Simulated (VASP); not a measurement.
# Ni (P6_3/mmc) in VASP: notebook

The runs below take Ni through single point, with PBEsol.

Program: VASP 6.6.1. These are calculated values, not measurements. Logs are shortened: lines on timing, memory, paths and dates and some standing lists are left out, and cuts for length are marked.

## (1) The cell of the first run

It takes space group P6_3/mmc (No. 194, hexagonal). The conventional cell has a = 2.479 Å, b = 2.479 Å, c = 8.123 Å, α = 90.00°, β = 90.00°, γ = 120.00°. Within 3.3 Å of Ni (site symmetry -3m) lie 12 Ni at 2.48 Å. Ni (site symmetry -6m2) has 12 Ni at 2.48 Å within 3.3 Å.

This isn't the form of Ni at room conditions, which is fcc.

## (2) Single point, PBEsol, collinear spin, ferromagnetic start (10.81 Å³/atom)

The input, INCAR:

```
SYSTEM = Ni
PREC = Accurate ; ENCUT = 520
EDIFF = 1E-7 ; ISMEAR = -1
SIGMA = 0.05 ; LREAL = .FALSE.
LASPH = .TRUE. ; NELM = 150
ALGO = Normal ; ISIF = 2
LWAVE = .FALSE. ; LCHARG = .TRUE.
ISPIN = 2 ; MAGMOM = -0.657 -0.657 -0.669 -0.669
LORBIT = 11 ; LMAXMIX = 4
GGA = PS ; LELF = .TRUE.
LVHAR = .TRUE. ; NBANDS = 32
```

The input, KPOINTS:

```
regular mesh
0
G
  17 17 5
  0 0 0
```

The input, POSCAR:

```
Ni
1.0
    2.4789888903      0.0000000000      0.0000000000
   -1.2394944452      2.1468673547      0.0000000000
    0.0000000000      0.0000000000      8.1231487133
Ni
4
Direct
    0.0000000000      0.0000000000      0.0000000000
    0.0000000000      0.0000000000      0.5000000000
    0.3333333333      0.6666666667      0.2500000000
    0.6666666667      0.3333333333      0.7500000000
```

Potentials or basis: VASP PAW PBE potentials, release 64 (Ni).

Run with:

```
cat potpaw_PBE.64/Ni/POTCAR > POTCAR
mpirun -np 1 vasp_std > vasp.out
```

OUTCAR:

```text
SYSTEM = Ni
   PREC = Accurate
   ENCUT = 520
   EDIFF = 1E-7
   ISMEAR = -1
   LREAL = .FALSE.
   LASPH = .TRUE.
   NELM = 150
   ISIF = 2
   ISPIN = 2
   LORBIT = 11
   GGA = PS

 ion  position               nearest neighbor table
   1  0.000  0.000  0.000-   3 2.48   4 2.48   4 2.48   3 2.48   4 2.48   3 2.48
   2  0.000  0.000  0.500-   3 2.48   4 2.48   4 2.48   3 2.48   4 2.48   3 2.48
   3  0.333  0.667  0.250-   1 2.48   2 2.48   1 2.48   2 2.48   1 2.48   2 2.48
   4  0.667  0.333  0.750-   1 2.48   2 2.48   1 2.48   2 2.48   1 2.48   2 2.48

  LATTYP: Found a hexagonal cell.
 ALAT       =     2.4789888903
 C/A-ratio  =     3.2767991600

  Lattice vectors:

 A1 = (   2.4789888903,   0.0000000000,   0.0000000000)
 A2 = (  -1.2394944452,   2.1468673547,   0.0000000000)
 A3 = (   0.0000000000,   0.0000000000,   8.1231487133)

Analysis of symmetry for initial positions (statically):
=====================================================================
 Subroutine PRICEL returns:
 Original cell was already a primitive cell.

 Routine SETGRP: Setting up the symmetry group for a
 hexagonal supercell.

 Subroutine GETGRP returns: Found 24 space group operations
 (whereof 12 operations were pure point group operations)
 out of a pool of 24 trial point group operations.

The static configuration has the point symmetry D_3d.
 The point group associated with its full space group is D_6h.

Analysis of symmetry for dynamics (positions and initial velocities):
=====================================================================
 Subroutine PRICEL returns:
 Original cell was already a primitive cell.

 Routine SETGRP: Setting up the symmetry group for a
 hexagonal supercell.

 Subroutine GETGRP returns: Found 24 space group operations
 (whereof 12 operations were pure point group operations)
 out of a pool of 24 trial point group operations.

The dynamic configuration has the point symmetry D_3d.
 The point group associated with its full space group is D_6h.

Analysis of structural, dynamic, and magnetic symmetry:
=====================================================================
 Subroutine PRICEL returns:
 Original cell was already a primitive cell.

 Routine SETGRP: Setting up the symmetry group for a
 hexagonal supercell.

 Subroutine GETGRP returns: Found 24 space group operations
 (whereof 12 operations were pure point group operations)
 out of a pool of 24 trial point group operations.

The overall configuration has the point symmetry D_3d.
 The point group associated with its full space group is D_6h.

 Subroutine INISYM returns: Found 24 space group operations
 (whereof 12 operations are pure point group operations),
 and found     1 'primitive' translations

----------------------------------------------------------------------------------------

                                     Primitive cell

  volume of cell :      43.2319

  direct lattice vectors                    reciprocal lattice vectors
     2.478988890  0.000000000  0.000000000     0.403390271  0.232897481  0.000000000
    -1.239494445  2.146867355  0.000000000     0.000000000  0.465794963  0.000000000
     0.000000000  0.000000000  8.123148713     0.000000000  0.000000000  0.123104973

  length of vectors
     2.478988890  2.478988890  8.123148713     0.465794963  0.465794963  0.123104973

  position of ions in fractional coordinates (direct lattice)
     0.000000000  0.000000000  0.000000000
     0.000000000  0.000000000  0.500000000
     0.333333333  0.666666667  0.250000000
     0.666666667  0.333333333  0.750000000

  ion indices of the primitive-cell ions
   primitive index   ion index
                 1           1
                 2           2
                 3           3
                 4           4

----------------------------------------------------------------------------------------

 KPOINTS: regular mesh

Automatic generation of k-mesh.
 Grid dimensions read from file:
 generate k-points for:   17   17    5

 Generating k-lattice:

  Cartesian coordinates                     Fractional coordinates (reciprocal lattice)
     0.023728839  0.013699852  0.000000000     0.058823529 -0.000000000  0.000000000
     0.000000000  0.027399704  0.000000000     0.000000000  0.058823529  0.000000000
     0.000000000  0.000000000  0.024620995     0.000000000  0.000000000  0.200000000

  Length of vectors
     0.027399704  0.027399704  0.024620995

  Shift w.r.t. Gamma in fractional coordinates (k-lattice)
     0.000000000  0.000000000  0.000000000

 Subroutine IBZKPT returns following result:
 ===========================================

 Found     99 irreducible k-points:

 Following reciprocal coordinates:
            Coordinates               Weight
  0.000000  0.000000  0.000000      1.000000
  0.058824 -0.000000  0.000000      6.000000
  0.117647  0.000000  0.000000      6.000000
  0.176471  0.000000  0.000000      6.000000
  0.235294  0.000000  0.000000      6.000000
  0.294118  0.000000  0.000000      6.000000
[... 16 lines left out ...]
  0.411765  0.117647  0.000000     12.000000
  0.176471  0.176471  0.000000      6.000000
 [... further k-points ...]
   k-points           NKPTS =     99   k-points in BZ     NKDIM =     99   number of bands    NBANDS=     32
   number of dos      NEDOS =    301   number of ions     NIONS =      4
   total plane-waves  NPLWV =  19440
   dimension x,y,z NGX =    18 NGY =   18 NGZ =   60
   dimension x,y,z NGXF=    36 NGYF=   36 NGZF=  120
   ions per type =               4
   NGX,Y,Z   is equivalent  to a cutoff of  12.07, 12.07, 12.28 a.u.
   NGXF,Y,Z  is equivalent  to a cutoff of  24.14, 24.14, 24.56 a.u.
 SYSTEM =  Ni
   PREC   = accura    normal or accurate (medium, high low for compatibility)
   ISTART =      0    job   : 0-new  1-cont  2-samecut
   ICHARG =      2    charge: 1-file 2-atom 10-const
   ISPIN  =      2    spin polarized calculation?
   LNONCOLLINEAR =      F non collinear calculations
   LSORBIT =      F    spin-orbit coupling
   LASPH  =      T    aspherical Exc in radial PAW
   ENCUT  =  520.0 eV  38.22 Ry    6.18 a.u.   4.61  4.61 15.10*2*pi/ulx,y,z
   NELM   =    150;   NELMIN=  2; NELMDL= -5     # of ELM steps
   EDIFF  = 0.1E-06   stopping-criterion for ELM
   LREAL  =      F    real-space projection
   EDIFFG = 0.1E-05   stopping-criterion for IOM
   NSW    =      0    number of steps for IOM
   IBRION =     -1    ionic relax: 0-MD 1-quasi-New 2-CG
   NFREE  =      0    steps in history (QN), initial steepest desc. (CG)
   ISIF   =      2    stress and relaxation
   ISYM   =      2    0-nonsym 1-usesym 2-fastsym
   POTIM  = 0.5000    time-step for ionic-motion
   TEBEG  =    0.0;   TEEND  =   0.0 temperature during run
   PSTRESS=    0.0 pullay stress
   NELECT =      40.0000    total number of electrons
   NUPDOWN=      -1.0000    fix difference up-down
   EMIN   =  10.00;   EMAX   =-10.00  energy-range for DOS
   EFERMI =   0.00;   METHOD = LEGACY
   ISMEAR =    -1;   SIGMA  =   0.05  broadening in eV -4-tet -1-fermi 0-gaus
   EFERMI_NEDOS =   21; number of points for ismear=-14 and -15
   IALGO  =     38    algorithm
   IMIX   =      4    mixing-type and parameters
     AMIX     =   0.40;   BMIX     =  1.00
     AMIX_MAG =   1.60;   BMIX_MAG =  1.00
  volume/ion in A,a.u.               =      10.81        72.94
  Fermi-wavevector in a.u.,A,eV,Ry     =   1.595243  3.014572 34.624096  2.544799
  Thomas-Fermi vector in A             =   2.693192
   LORBIT       =     11    0 simple, 1 ext, 2 COOP (PROOUT), +10 PAW based schemes
   GGA     = PS    functional components
   LHFCALC =     F    Hartree Fock is set to
   AEXX    =    0.0000 exact exchange contribution
   IVDW    =     0    specifies the selected vdW correction
   LEPSILON=     F    determine dielectric tensor
   LRPA    =     F    only Hartree local field effects (RPA)
 spin polarized calculation
  energy-cutoff  :      520.00
  volume of cell :       43.23
 maximum number of plane-waves:      1182
   NGX =  9   NGY =  9   NGZ = 31

 number of electron      40.0000014 magnetization      -2.5289120

 Free energy of the ion-electron system (eV)
  ---------------------------------------------------
  ext. energy  EPLUGINS =         0.00000000
  ---------------------------------------------------
  free energy    TOTEN  =       -24.47930921 eV

  energy without entropy =      -24.41727518  energy(sigma->0) =      -24.44829220

 E-fermi :   9.2925     XC(G=0): -13.4738

 val. band max:        9.2914254794   @ k =   0.3529   0.0588   0.2000
 cond. band min:       9.2932834259   @ k =   0.2941   0.0588   0.0000
 fundamental gap:      0.0018579465
 Fermi energy:         9.2924774488

 spin component 1

 k-point     1 :       0.0000    0.0000    0.0000
  band No.  band energies     occupation
      1       0.1644      1.00000
      2       2.4241      1.00000
      3       2.4254      1.00000
      4       4.8077      1.00000
      5       7.1301      1.00000
      6       7.1424      1.00000
[... 24 lines left out ...]
     31      33.9992      0.00000
     32      33.9992      0.00000

 k-point     2 :       0.0588   -0.0000    0.0000
  band No.  band energies     occupation
      1       0.2859      1.00000
      2       2.5316      1.00000
      3       2.5329      1.00000
      4       4.8892      1.00000
      5       7.0682      1.00000
      6       7.1110      1.00000
[... 24 lines left out ...]
     31      32.5380      0.00000
     32      33.2734      0.00000
[... 733 lines left out ...]
     31      22.7625      0.00000
     32      24.2162      0.00000

 k-point    24 :       0.1765    0.1765    0.0000
  band No.  band energies     occupation
      1       3.1359      1.00000
      2       4.6661      1.00000
      3       4.6733      1.00000
      4       6.1479      1.00000
      5       6.1943      1.00000
      6       6.4558      1.00000
[... 24 lines left out ...]
     31      24.1816      0.00000
     32      26.0652      0.00000

 [... further k-points ...]

 spin component 2

 k-point     1 :       0.0000    0.0000    0.0000
  band No.  band energies     occupation
      1       0.1770      1.00000
      2       2.4071      1.00000
      3       2.4128      1.00000
      4       4.3936      1.00000
      5       6.4913      1.00000
      6       6.5477      1.00000
[... 24 lines left out ...]
     31      33.8981      0.00000
     32      33.8981      0.00000

 k-point     2 :       0.0588   -0.0000    0.0000
  band No.  band energies     occupation
      1       0.2984      1.00000
      2       2.5139      1.00000
      3       2.5195      1.00000
      4       4.4704      1.00000
      5       6.4231      1.00000
      6       6.5136      1.00000
[... 24 lines left out ...]
     31      32.4381      0.00000
     32      33.2693      0.00000
[... 733 lines left out ...]
     31      22.6265      0.00000
     32      24.1025      0.00000

 k-point    24 :       0.1765    0.1765    0.0000
  band No.  band energies     occupation
      1       3.1126      1.00000
      2       4.5166      1.00000
      3       4.5176      1.00000
      4       5.6210      1.00000
      5       5.7739      1.00000
      6       5.8488      1.00000
[... 24 lines left out ...]
     31      24.0589      0.00000
     32      25.9673      0.00000

 [... further k-points ...]

------------------------ aborting loop because EDIFF is reached ----------------------------------------

  FORCE on cell =-STRESS in cart. coord.  units (eV):
  Direction    XX          YY          ZZ          XY          YZ          ZX
  --------------------------------------------------------------------------------------
  -------------------------------------------------------------------------------------
  Total       -2.1281526     -2.1281526     -2.1735759      0.0000000      0.0000000      0.0000000
  in kB      -78.8695120    -78.8695120    -80.5529024      0.0000000      0.0000000      0.0000000
  external PRESSURE =     -79.4306422 kB  Pullay stress =       0.0000000 kB

 VOLUME and BASIS-vectors are now :
 -----------------------------------------------------------------------------
  energy-cutoff  :      520.00
  volume of cell :       43.23
      direct lattice vectors                 reciprocal lattice vectors
     2.478988890  0.000000000  0.000000000     0.403390271  0.232897481  0.000000000
    -1.239494445  2.146867355  0.000000000     0.000000000  0.465794963  0.000000000
     0.000000000  0.000000000  8.123148713     0.000000000  0.000000000  0.123104973

 POSITION                                       TOTAL-FORCE (eV/Angst)
 -----------------------------------------------------------------------------------
      0.00000      0.00000      0.00000        -0.000000      0.000000     -0.000000
      0.00000      0.00000      4.06157        -0.000000      0.000000     -0.000000
     -0.00000      1.43124      2.03079         0.000000     -0.000000      0.000000
      1.23949      0.71562      6.09236        -0.000000      0.000000      0.000000
 -----------------------------------------------------------------------------------
    total drift:                                0.000000     -0.000000      0.000000

  FREE ENERGIE OF THE ION-ELECTRON SYSTEM (eV)
  ---------------------------------------------------
  free  energy   TOTEN  =       -24.4793092123 eV

  energy  without entropy=      -24.4172751785  energy(sigma->0) =      -24.44829220

 total charge

# of ion       s       p       d       tot
------------------------------------------
    1        0.503   0.507   8.315   9.325
    2        0.503   0.507   8.315   9.325
    3        0.503   0.509   8.313   9.325
    4        0.503   0.509   8.313   9.325
--------------------------------------------------
tot          2.011   2.033  33.257  37.301

 magnetization (x)

# of ion       s       p       d       tot
------------------------------------------
    1        0.006   0.024  -0.667  -0.637
    2        0.006   0.024  -0.667  -0.637
    3        0.006   0.024  -0.676  -0.646
    4        0.006   0.024  -0.676  -0.646
--------------------------------------------------
tot          0.023   0.098  -2.686  -2.566
```

Wall time 2.9 min (1 thread of Intel Xeon 6975P-C (Granite Rapids), shared host); peak memory 0.29 GiB.

Results:

```
Free energy                                           : -24.4793 eV
Pressure                                              : -7.9 GPa
Net moment                                            : -2.53 μB per cell
Site moments                                          : Ni -0.64, -0.65 (each value once) μB
Valence electrons inside the program's atomic spheres : Ni 9.32
```

Levels at points of the mesh, in eV from the Fermi level:
Spin up:
```csv
k point,band 16,band 17,band 18,band 19,band 20,band 21
"(0.00, 0.00, 0.00)",-0.85,-0.85,-0.53,-0.53,-0.43,-0.28
```
Spin down:
| k point | band 20 | band 21 | band 22 | band 23 | band 24 | band 25 |
| --- | --- | --- | --- | --- | --- | --- |
| (0.00, 0.00, 0.00) | -0.98 | -0.98 | -0.64 | -0.64 | -0.40 | 5.63 |

Caveat: the cell stands under tension; the PAW data sets were made with another functional, which shifts forces and pressure a little.

## (3) Single point, PBEsol, collinear spin, ferromagnetic start (11.22 Å³/atom)

This run uses another cell than the first one, of 11.22 Å³/atom.

The input, INCAR:

```
SYSTEM = Ni
PREC     = Accurate       ! precision mode
ENCUT    = 520            ! plane-wave cutoff, eV
EDIFF    = 1E-6           ! SCF threshold, eV
ISMEAR   = -1             ! smearing method
SIGMA    = 0.05           ! smearing width, eV
LREAL    = .FALSE.        ! projectors in reciprocal space
LASPH    = .TRUE.         ! aspherical terms in the spheres
NELM     = 150            ! most SCF steps
ALGO     = Normal         ! electronic algorithm
ISIF     = 2              ! what is computed and relaxed
LWAVE    = .FALSE.        ! write WAVECAR
LCHARG   = .FALSE.        ! write CHGCAR
ISPIN    = 2              ! spin polarisation
MAGMOM   = -0.657 -0.657 -0.669 -0.669 ! initial moments
LORBIT   = 11             ! projections on sites
LMAXMIX  = 4              ! l up to which the mixer works
GGA      = PS             ! functional
NBANDS   = 32             ! bands
```

The input, KPOINTS:

```
Automatic mesh
0
G
  17 17 5
  0 0 0
```

The input, POSCAR:

```
Ni
1.0
    2.5103718281      0.0000000000      0.0000000000
   -1.2551859140      2.1740457761      0.0000000000
    0.0000000000      0.0000000000      8.2259842974
Ni
4
Direct
    0.0000000000      0.0000000000      0.0000000000
    0.0000000000      0.0000000000      0.5000000000
    0.3333333333      0.6666666667      0.2500000000
    0.6666666667      0.3333333333      0.7500000000
```

Potentials or basis: VASP PAW PBE potentials, release 64 (Ni).

Run with:

```
cat potpaw_PBE.64/Ni/POTCAR > POTCAR
mpirun -np 1 vasp_std > vasp.out
```

Wall time 3.6 min (1 thread of Intel Xeon 6975P-C (Granite Rapids), shared host); peak memory 0.3 GiB.

The run converged. Its results:

```
Free energy                                           : -24.3627 eV
Pressure                                              : -14.3 GPa
Net moment                                            : -2.57 μB per cell
Site moments                                          : Ni -0.65, -0.66 (each value once) μB
Valence electrons inside the program's atomic spheres : Ni 9.26
```

Levels at points of the mesh, in eV from the Fermi level:
Spin up:
| k point | band 14 | band 15 | band 16 | band 17 | band 18 | band 19 | band 20 | band 21 | band 22 | band 23 |
| --- | --- | --- | --- | --- | --- | --- | --- | --- | --- | --- |
| (0.00, 0.00, 0.00) | -1.38 | -1.38 | -0.80 | -0.80 | -0.50 | -0.50 | -0.36 | -0.27 | -0.27 | 0.09 |
Spin down:
```
           k point  band 18  band 19  band 20  band 21  band 22  band 23  band 24  band 25  band 26  band 27
(0.00, 0.00, 0.00)    -1.19    -1.19    -0.97    -0.97    -0.66    -0.66    -0.32     5.37    13.97    13.98
```

Caveat: the cell stands under tension; the PAW data sets were made with another functional, which shifts forces and pressure a little.

(Continued in part 2 of 3.)
